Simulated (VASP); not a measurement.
Here is a VASP 6.6.1 calculation.

File POSCAR:

```
InAs
1.0
    0.0650020454      3.0585007089      3.0585007089
    3.0585007089      0.0650020454      3.0585007089
    3.0585007089      3.0585007089      0.0650020454
In As
1 1
Direct
    0.0017717275      0.0017717275      0.0017717275
    0.2482282725      0.2482282725      0.2482282725
```

Contents of INCAR.step1:

```
SYSTEM = InAs
PREC = Accurate ; ENCUT = 520
ISMEAR = -1 ; SIGMA = 0.02
LREAL = .False. ; LASPH = .True.
NELM = 100 ; NBANDS = 16
GGA = PE ; ALGO = Normal
EDIFF = 1E-4 ; LWAVE = .True.
LCHARG = .False.
```

File INCAR.step2:

```
SYSTEM = InAs
PREC = Accurate ; ENCUT = 520
EDIFF = 1E-6 ; ISMEAR = -1
SIGMA = 0.02 ; LREAL = .False.
LASPH = .True. ; NELM = 100
ALGO = Normal ; ISIF = 2
LWAVE = .False. ; LCHARG = .False.
METAGGA = R2SCAN ; LMIXTAU = .True.
NBANDS = 16 ; ISTART = 1
```

File KPOINTS:

```
Automatic mesh
0
Gamma
  8 8 8
  0 0 0
```

Potentials or basis: VASP PAW PBE potentials, release 64 (In_d, As).

Launch:

```bash
$ cat potpaw_PBE.64/In_d/POTCAR potpaw_PBE.64/As/POTCAR > POTCAR
$ cp INCAR.step1 INCAR
$ mpirun -np 1 vasp_std > vasp.out
$ cp INCAR.step2 INCAR
$ mpirun -np 1 vasp_std > vasp.out
```

Task: Estimate the pressure.

Result: 1.7 GPa.

Task: What does it give for the band gap on the k mesh?

Result: 0.14 eV.

Stress tensor (GPa, compression positive):
```
 1.73 -0.87 -0.87
-0.87  1.73 -0.87
-0.87 -0.87  1.73
```

Caveat: the cell differs from its parent crystal (epitaxial 111 strain -2.0%); the PAW data sets were made with another functional, which shifts forces and pressure a little; spin-orbit coupling is left out, which moves the levels of the heavy elements.

Cost: the r2SCAN single point behind this (2 atoms in its input) took 3.9 min of wall time on one MPI rank of Intel Xeon 8259CL. The host was shared with other jobs.
